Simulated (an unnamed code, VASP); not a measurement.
**Hf4F: VASP beside the unnamed code**

File INCAR:

```
PREC = Accurate ; ENCUT = 640
EDIFF = 1E-6 ; ISMEAR = 0
SIGMA = 0.1 ; LREAL = F
LASPH = T ; NELM = 300
ALGO = Normal ; ISIF = 2
LWAVE = F ; LCHARG = T
LDIPOL = T ; IDIPOL = 3
DIPOL = 0.5 0.5 0.376 ; GGA = PE
LVHAR = T ; LVACPOTAV = T
NBANDS = 32 ; GGA_COMPAT = F
NELMDL = -8 ; AMIX = 0.1
BMIX = 1E-4 ; AMIX_MAG = 0.4
BMIX_MAG = 1E-4 ; KPAR = 4
```

KPOINTS

```
Automatic mesh
0
Gamma
  9 9 1
```

File POSCAR:

```
Hf4F
1.0
    3.2048170381      0.0000000000      0.0000000000
   -1.6024085190      2.7754529695      0.0000000000
    0.0000000000      0.0000000000     24.5281466259
Hf F
4 1
Direct
    0.6666666667      0.3333333333      0.1630779553
    0.3333333333      0.6666666667      0.2663815885
    0.6666666667      0.3333333333      0.3732987945
    0.3333333333      0.6666666667      0.4699966451
    0.5555555556      0.4444444444      0.6073898225
```

Input for the unnamed code:

```yaml
crystal:
  lattice:
    - [3.2048170381, 0.0, 0.0]
    - [-1.602408519, 2.7754529695, 0.0]
    - [0.0, 0.0, 24.5281466259]
  atoms:
    - { symbol: Hf, position: [0.6666666667, 0.3333333333, 0.1630779553] }
    - { symbol: Hf, position: [0.3333333333, 0.6666666667, 0.2663815885] }
    - { symbol: Hf, position: [0.6666666667, 0.3333333333, 0.3732987945] }
    - { symbol: Hf, position: [0.3333333333, 0.6666666667, 0.4699966451] }
    - { symbol: F, position: [0.5555555556, 0.4444444444, 0.6073898225] }
basis:
  ecutwfc: 420
kpoints:
  mp_grid: { grid: [9, 9, 1] }
hamiltonian:
  xc: pbe
scf:
  occupations: { method: gaussian, width: 0.1 }
output:
  forces: true
  eigenvalues: true
efield:
  axis: 3
  dipole_correction: true
  ramp_width: 0.04
```

Alike in both runs: task single point; functional PBE; k mesh 9 × 9 × 1; occupations gaussian, width 0.1 eV; no spin polarisation.

|  | VASP | unnamed code |
| --- | --- | --- |
| version | VASP 6.6.1 | unnamed code |
| potentials or method | VASP PAW PBE potentials, release 64 (Hf_pv, F) | scalar-relativistic, plane waves, PAW |
| plane-wave cutoff (eV) | 640 | 420 |
| valence electrons in the cell | 47 | 111 |

|  | VASP | unnamed code | unnamed code less VASP |
| --- | --- | --- | --- |
| gap on the k mesh at the Fermi level (eV) | none | none | - |
| rms of the force components (eV/Å) | 0.551 | 0.553 | +0.0022 |
| work function, face that differs most (eV) | 11.02 | 10.98 | -0.036 |

Atom by atom the forces differ by 0.019 eV/Å (rms over components). A gap of «none» marks a metal or a gap that the smearing closes. VASP's potentials hold 47 valence electrons a cell and the unnamed code's 111, so a difference there can come from the potentials and not from the codes. The unnamed code's warnings: vacuum density over bound.

Spin-orbit coupling is off throughout.

Time and hardware:

|  | VASP | unnamed code |
| --- | --- | --- |
| wall time | not given | 36 s |
| run on | 4 cores (one MPI rank each) | 1 thread |
| processor | AMD EPYC 7R43 (Zen 3) | Arm Neoverse V2 |
| launch command | `mpirun -np 4 vasp_std > vasp.out` | `dft run input.yaml --threads 1 --pin off --max-ram 3072MiB --backend cpu --events-out ev --progress --plain --runs-dir out` |

Each run was timed once on a shared host, so it is rough. A time includes anything else that the run computed. The unnamed code was a development build.
